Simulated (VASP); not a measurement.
Here is a VASP 6.6.1 calculation.

Contents of INCAR:

```
SYSTEM = CaBeF2
  PREC = Accurate
  ENCUT = 520
  EDIFF = 1E-7
  ISMEAR = 0
  SIGMA = 0.1
  LREAL = .FALSE.
  LASPH = .TRUE.
  NELM = 80
  ALGO = Normal
  ISIF = 2
  LWAVE = .FALSE.
  LCHARG = .TRUE.
  GGA = PE
  LELF = .TRUE.
  LVHAR = .TRUE.
  NBANDS = 36
```

Contents of KPOINTS:

```
regular mesh
0
G
  4 4 4
  0 0 0
```

File POSCAR:

```
CaBeF2
1.0
    0.0000000000      4.0214329687      4.0214329687
    4.0214329687      0.0000000000      4.0214329687
    4.0214329687      4.0214329687      0.0000000000
Ca Be F
2 2 4
Direct
    0.0000000000      0.0000000000      0.0000000000
    0.2500000000      0.2500000000      0.2500000000
    0.5000000000      0.5000000000      0.5000000000
    0.7500000000      0.7500000000      0.7500000000
    0.1250000000      0.6250000000      0.6250000000
    0.6250000000      0.1250000000      0.6250000000
    0.6250000000      0.6250000000      0.1250000000
    0.6250000000      0.6250000000      0.6250000000
```

Potentials or basis: VASP PAW PBE potentials, release 64 (Ca_sv, Be, F).

Run with:

```sh
$ cat potpaw_PBE.64/Ca_sv/POTCAR potpaw_PBE.64/Be/POTCAR potpaw_PBE.64/F/POTCAR > POTCAR
$ mpirun -np 1 vasp_std > vasp.out
```

**Question.** Estimate the band gap on the k mesh.

**Answer.** Zero (bands 26 and 27 overlap by 0.35 eV).

**Question.** Predict the pressure.

**Answer.** 0.0 GPa.

Timing: the PBE single point behind this (8 atoms in its input) took 28 s (wall time) on one MPI rank of Intel Xeon 6975P-C (Granite Rapids). The host was shared with other jobs, which can slow a run.
